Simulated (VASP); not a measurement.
# GaP (F-43m) in VASP: single point with PBE

Aim: the single point of GaP with PBE.

All numbers are computed with VASP 6.6.1; they aren't measurements. Logs are shortened: lines on timing, memory, paths and dates and some standing lists are left out, and cuts for length are marked.

**1. The cell of the first run**

It takes space group F-43m (No. 216, cubic). The conventional cell has a = 5.505 Å, b = 5.505 Å, c = 5.505 Å, α = 90.00°, β = 90.00°, γ = 90.00°. Ga (site symmetry -43m) has 4 P at 2.38 Å within 3.1 Å. P (site symmetry -43m) has 4 Ga at 2.38 Å within 3.1 Å.

**2. Single point, PBE**

INCAR reads:

```
SYSTEM = GaP
PREC = Accurate
ENCUT = 500
EDIFF = 1E-6
ISMEAR = 0
SIGMA = 0.02
LREAL = .FALSE.
LASPH = .TRUE.
NELM = 120
ALGO = Normal
ISIF = 2
LWAVE = .FALSE.
LCHARG = .FALSE.
GGA = PE
NBANDS = 16
GGA_COMPAT = .FALSE.
```

KPOINTS reads:

```
Automatic mesh
0
G
  8 8 8
  0 0 0
```

POSCAR reads:

```
GaP
1.0
    0.0000000000      2.7525584859      2.7525584859
    2.7525584859      0.0000000000      2.7525584859
    2.7525584859      2.7525584859      0.0000000000
Ga P
1 1
Direct
    0.0000000000      0.0000000000      0.0000000000
    0.7500000000      0.7500000000      0.7500000000
```

Potentials or basis: VASP PAW PBE potentials, release 64 (Ga_d, P).

Command:

```bash
$ cat potpaw_PBE.64/Ga_d/POTCAR potpaw_PBE.64/P/POTCAR > POTCAR
$ mpirun -np 1 vasp_std > vasp.out
```

OUTCAR:

```text
SYSTEM = GaP
   PREC = Accurate
   ENCUT = 500
   EDIFF = 1E-6
   ISMEAR = 0
   LREAL = .FALSE.
   LASPH = .TRUE.
   NELM = 120
   ISIF = 2
   GGA = PE

 ion  position               nearest neighbor table
   1  0.000  0.000  0.000-   2 2.38   2 2.38   2 2.38   2 2.38
   2  0.750  0.750  0.750-   1 2.38   1 2.38   1 2.38   1 2.38

  LATTYP: Found a face centered cubic cell.
 ALAT       =     5.5051169718

  Lattice vectors:

 A1 = (   0.0000000000,   2.7525584859,   2.7525584859)
 A2 = (   2.7525584859,   0.0000000000,   2.7525584859)
 A3 = (   2.7525584859,   2.7525584859,   0.0000000000)

Analysis of symmetry for initial positions (statically):
=====================================================================
 Subroutine PRICEL returns:
 Original cell was already a primitive cell.

 Routine SETGRP: Setting up the symmetry group for a
 face centered cubic supercell.

 Subroutine GETGRP returns: Found 24 space group operations
 (whereof 24 operations were pure point group operations)
 out of a pool of 48 trial point group operations.

The static configuration has the point symmetry T_d .

Analysis of symmetry for dynamics (positions and initial velocities):
=====================================================================
 Subroutine PRICEL returns:
 Original cell was already a primitive cell.

 Routine SETGRP: Setting up the symmetry group for a
 face centered cubic supercell.

 Subroutine GETGRP returns: Found 24 space group operations
 (whereof 24 operations were pure point group operations)
 out of a pool of 48 trial point group operations.

The dynamic configuration has the point symmetry T_d .

 Subroutine INISYM returns: Found 24 space group operations
 (whereof 24 operations are pure point group operations),
 and found     1 'primitive' translations

----------------------------------------------------------------------------------------

                                     Primitive cell

  volume of cell :      41.7099

  direct lattice vectors                    reciprocal lattice vectors
     0.000000000  2.752558486  2.752558486    -0.181649183  0.181649183  0.181649183
     2.752558486  0.000000000  2.752558486     0.181649183 -0.181649183  0.181649183
     2.752558486  2.752558486  0.000000000     0.181649183  0.181649183 -0.181649183

  length of vectors
     3.892705542  3.892705542  3.892705542     0.314625614  0.314625614  0.314625614

  position of ions in fractional coordinates (direct lattice)
     0.000000000  0.000000000  0.000000000
     0.750000000  0.750000000  0.750000000

  ion indices of the primitive-cell ions
   primitive index   ion index
                 1           1
                 2           2

----------------------------------------------------------------------------------------

 KPOINTS: Automatic mesh

Automatic generation of k-mesh.
 Grid dimensions read from file:
 generate k-points for:    8    8    8

 Generating k-lattice:

  Cartesian coordinates                     Fractional coordinates (reciprocal lattice)
    -0.022706148  0.022706148  0.022706148     0.125000000  0.000000000  0.000000000
     0.022706148 -0.022706148  0.022706148     0.000000000  0.125000000  0.000000000
     0.022706148  0.022706148 -0.022706148     0.000000000  0.000000000  0.125000000

  Length of vectors
     0.039328202  0.039328202  0.039328202

  Shift w.r.t. Gamma in fractional coordinates (k-lattice)
     0.000000000  0.000000000  0.000000000

 Subroutine IBZKPT returns following result:
 ===========================================

 Found     29 irreducible k-points:

 Following reciprocal coordinates:
            Coordinates               Weight
  0.000000  0.000000  0.000000      1.000000
  0.125000  0.000000  0.000000      8.000000
  0.250000  0.000000  0.000000      8.000000
  0.375000  0.000000  0.000000      8.000000
  0.500000  0.000000  0.000000      4.000000
  0.125000  0.125000  0.000000      6.000000
[... 16 lines left out ...]
  0.500000  0.250000  0.125000     48.000000
 -0.375000  0.250000  0.125000     24.000000
 [... further k-points ...]
   k-points           NKPTS =     29   k-points in BZ     NKDIM =     29   number of bands    NBANDS=     16
   number of dos      NEDOS =    301   number of ions     NIONS =      2
   total plane-waves  NPLWV =  21952
   dimension x,y,z NGX =    28 NGY =   28 NGZ =   28
   dimension x,y,z NGXF=    56 NGYF=   56 NGZF=   56
   ions per type =               1   1
   NGX,Y,Z   is equivalent  to a cutoff of  11.96, 11.96, 11.96 a.u.
   NGXF,Y,Z  is equivalent  to a cutoff of  23.92, 23.92, 23.92 a.u.
 SYSTEM =  GaP
   PREC   = accura    normal or accurate (medium, high low for compatibility)
   ISTART =      0    job   : 0-new  1-cont  2-samecut
   ICHARG =      2    charge: 1-file 2-atom 10-const
   ISPIN  =      1    spin polarized calculation?
   LNONCOLLINEAR =      F non collinear calculations
   LSORBIT =      F    spin-orbit coupling
   LASPH  =      T    aspherical Exc in radial PAW
   ENCUT  =  500.0 eV  36.75 Ry    6.06 a.u.   7.10  7.10  7.10*2*pi/ulx,y,z
   NELM   =    120;   NELMIN=  2; NELMDL= -5     # of ELM steps
   EDIFF  = 0.1E-05   stopping-criterion for ELM
   LREAL  =      F    real-space projection
   EDIFFG = 0.1E-04   stopping-criterion for IOM
   NSW    =      0    number of steps for IOM
   IBRION =     -1    ionic relax: 0-MD 1-quasi-New 2-CG
   NFREE  =      0    steps in history (QN), initial steepest desc. (CG)
   ISIF   =      2    stress and relaxation
   ISYM   =      2    0-nonsym 1-usesym 2-fastsym
   POTIM  = 0.5000    time-step for ionic-motion
   TEBEG  =    0.0;   TEEND  =   0.0 temperature during run
   PSTRESS=    0.0 pullay stress
   NELECT =      18.0000    total number of electrons
   NUPDOWN=      -1.0000    fix difference up-down
   EMIN   =  10.00;   EMAX   =-10.00  energy-range for DOS
   EFERMI =   0.00;   METHOD = LEGACY
   ISMEAR =     0;   SIGMA  =   0.02  broadening in eV -4-tet -1-fermi 0-gaus
   EFERMI_NEDOS =   21; number of points for ismear=-14 and -15
   IALGO  =     38    algorithm
   IMIX   =      4    mixing-type and parameters
     AMIX     =   0.40;   BMIX     =  1.00
     AMIX_MAG =   1.60;   BMIX_MAG =  1.00
  volume/ion in A,a.u.               =      20.85       140.74
  Fermi-wavevector in a.u.,A,eV,Ry     =   1.237141  2.337857 20.823951  1.530517
  Thomas-Fermi vector in A             =   2.371720
   LORBIT       =      0    0 simple, 1 ext, 2 COOP (PROOUT), +10 PAW based schemes
   GGA     = PE    functional components
   LHFCALC =     F    Hartree Fock is set to
   AEXX    =    0.0000 exact exchange contribution
   IVDW    =     0    specifies the selected vdW correction
   LEPSILON=     F    determine dielectric tensor
   LRPA    =     F    only Hartree local field effects (RPA)
 non-spin polarized calculation
 Gauss-broadening in eV      SIGMA  =   0.02
  energy-cutoff  :      500.00
  volume of cell :       41.71
 maximum number of plane-waves:      1067
   NGX = 15   NGY = 15   NGZ = 15

 number of electron      18.0000010 magnetization

 Free energy of the ion-electron system (eV)
  ---------------------------------------------------
  ext. energy  EPLUGINS =         0.00000000
  ---------------------------------------------------
  free energy    TOTEN  =        -9.12545987 eV

  energy without entropy =       -9.12545987  energy(sigma->0) =       -9.12545987

 E-fermi :   4.5078     XC(G=0):  -9.6974

 val. band max:        4.3517781753   @ k =   0.0000   0.0000   0.0000
 cond. band min:       5.9316017227   @ k =   0.0000   0.0000   0.0000
 fundamental gap:      1.5798235474
 Fermi energy:         4.5077977616

 k-point     1 :       0.0000    0.0000    0.0000
  band No.  band energies     occupation
      1     -10.1519      2.00000
      2     -10.1519      2.00000
      3     -10.1519      2.00000
      4     -10.0610      2.00000
      5     -10.0610      2.00000
      6      -7.9190      2.00000
[... 8 lines left out ...]
     15      14.0974      0.00000
     16      14.0974      0.00000

 k-point     2 :       0.1250    0.0000    0.0000
  band No.  band energies     occupation
      1     -10.1637      2.00000
      2     -10.1477      2.00000
      3     -10.1477      2.00000
      4     -10.0611      2.00000
      5     -10.0611      2.00000
      6      -7.7246      2.00000
[... 8 lines left out ...]
     15      13.4915      0.00000
     16      13.9120      0.00000

 k-point     3 :       0.2500    0.0000    0.0000
  band No.  band energies     occupation
      1     -10.1901      2.00000
      2     -10.1386      2.00000
      3     -10.1386      2.00000
      4     -10.0599      2.00000
      5     -10.0599      2.00000
      6      -7.1740      2.00000
[... 8 lines left out ...]
     15      13.3075      0.00000
     16      14.1984      0.00000

 k-point     4 :       0.3750    0.0000    0.0000
  band No.  band energies     occupation
      1     -10.2144      2.00000
      2     -10.1316      2.00000
      3     -10.1316      2.00000
      4     -10.0565      2.00000
      5     -10.0565      2.00000
      6      -6.4107      2.00000
[... 8 lines left out ...]
     15      14.4634      0.00000
     16      14.4634      0.00000
[... 324 lines left out ...]
 k-point    22 :       0.3750    0.2500    0.1250
  band No.  band energies     occupation
      1     -10.2114      2.00000
      2     -10.1277      2.00000
      3     -10.1242      2.00000
      4     -10.0705      2.00000
      5     -10.0528      2.00000
      6      -6.7050      2.00000
[... 8 lines left out ...]
     15      15.3552      0.00000
     16      16.5826      0.00000

 k-point    23 :       0.5000    0.2500    0.1250
  band No.  band energies     occupation
      1     -10.2253      2.00000
      2     -10.1243      2.00000
      3     -10.1159      2.00000
      4     -10.0686      2.00000
      5     -10.0529      2.00000
      6      -5.9874      2.00000
[... 8 lines left out ...]
     15      15.7332      0.00000
     16      17.0505      0.00000

 k-point    24 :      -0.3750    0.2500    0.1250
  band No.  band energies     occupation
      1     -10.2305      2.00000
      2     -10.1238      2.00000
      3     -10.1130      2.00000
      4     -10.0654      2.00000
      5     -10.0544      2.00000
      6      -5.5609      2.00000
[... 8 lines left out ...]
     15      16.2467      0.00000
     16      16.6887      0.00000

 [... further k-points ...]

------------------------ aborting loop because EDIFF is reached ----------------------------------------

  FORCE on cell =-STRESS in cart. coord.  units (eV):
  Direction    XX          YY          ZZ          XY          YZ          ZX
  --------------------------------------------------------------------------------------
  -------------------------------------------------------------------------------------
  Total       -0.0099149     -0.0099149     -0.0099149      0.0000000      0.0000000      0.0000000
  in kB       -0.3808537     -0.3808537     -0.3808537      0.0000000      0.0000000      0.0000000
  external PRESSURE =      -0.3808537 kB  Pullay stress =       0.0000000 kB

 VOLUME and BASIS-vectors are now :
 -----------------------------------------------------------------------------
  energy-cutoff  :      500.00
  volume of cell :       41.71
      direct lattice vectors                 reciprocal lattice vectors
     0.000000000  2.752558486  2.752558486    -0.181649183  0.181649183  0.181649183
     2.752558486  0.000000000  2.752558486     0.181649183 -0.181649183  0.181649183
     2.752558486  2.752558486  0.000000000     0.181649183  0.181649183 -0.181649183

 POSITION                                       TOTAL-FORCE (eV/Angst)
 -----------------------------------------------------------------------------------
      0.00000      0.00000      0.00000        -0.000000     -0.000000     -0.000000
      4.12884      4.12884      4.12884         0.000000      0.000000      0.000000
 -----------------------------------------------------------------------------------
    total drift:                               -0.000001     -0.000001     -0.000001

  FREE ENERGIE OF THE ION-ELECTRON SYSTEM (eV)
  ---------------------------------------------------
  free  energy   TOTEN  =        -9.1254598694 eV

  energy  without entropy=       -9.1254598694  energy(sigma->0) =       -9.12545987
```

Run time: 22 s. Hardware: 1 thread of AMD EPYC 7R43 (Zen 3), shared host; peak memory 0.13 GiB.

Results:

```yaml
Free_energy: -9.1255 eV
Pressure: 0.0 GPa
Band_gap_on_the_k_mesh: 1.58 eV, direct
```

A k mesh can miss the band edges. A hybrid or GW would open this gap; PBE tends to underestimate it.
